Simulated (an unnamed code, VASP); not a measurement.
Al2Ni3 in VASP and in the unnamed code

```xyz
5
Lattice="-1.4546 1.4546 7.0109 1.4546 -1.4546 7.0109 1.4546 1.4546 -7.0109" Properties=species:S:1:pos:R:3 pbc="T T T"
Al    0.0000    0.0000   12.5583
Al    0.0000    0.0000    1.4634
Ni    0.0000    0.0000    7.0109
Ni    0.0000    0.0000    9.7822
Ni    0.0000    0.0000    4.2395
```

Alike in both runs: functional PBE; k mesh 20 × 20 × 20; occupations fermi-dirac, width 0.15 eV; no spin polarisation.

The unnamed code relaxed the structure, and its values are those at the end. VASP's run is a single point on that final structure, the one shown.

|  | VASP | unnamed code |
| --- | --- | --- |
| version | VASP 6.6.1 | unnamed code |
| potentials or method | VASP PAW PBE potentials, release 64 (Al, Ni), cutoff 600 eV | scalar-relativistic, plane waves, PAW |
| valence electrons in the cell | 36 | 60 |

VASP gave:

| Property | Result |
| --- | --- |
| gap on the k mesh at the Fermi level (eV) | none |
| pressure (GPa) | 0.0 |
| rms of the force components (eV/Å) | 0.005 |

Estimate the unnamed code's values.

gap on the k mesh at the Fermi level (eV): none; pressure (GPa): 0.0; rms of the force components (eV/Å): 0.000.

A gap of «none» marks a metal or a gap that the smearing closes. With one functional, cell and mesh, what is left measures potentials, basis and numerics. VASP's potentials hold 36 valence electrons a cell and the unnamed code's 60, so a difference there can come from the potentials and not from the codes.

Time and hardware:

|  | VASP | unnamed code |
| --- | --- | --- |
| wall time | not given | 53 s |
| run on | 1 core | 4 threads |
| processor | Intel Xeon Platinum 8488C (Sapphire Rapids) | AMD EPYC 9R45 (Zen 5) |
| launch command | `mpirun -np 1 vasp_std > vasp.out` | `dft run input.yaml --threads 4 --pin off --max-ram 8192MiB --backend cpu --events-out ev --progress --plain --runs-dir out` |

Each run was timed once on a shared host, so it is rough. The unnamed code's time covers its whole relaxation, of 7 steps. The unnamed code was a development build. These times show the scale of the cost.
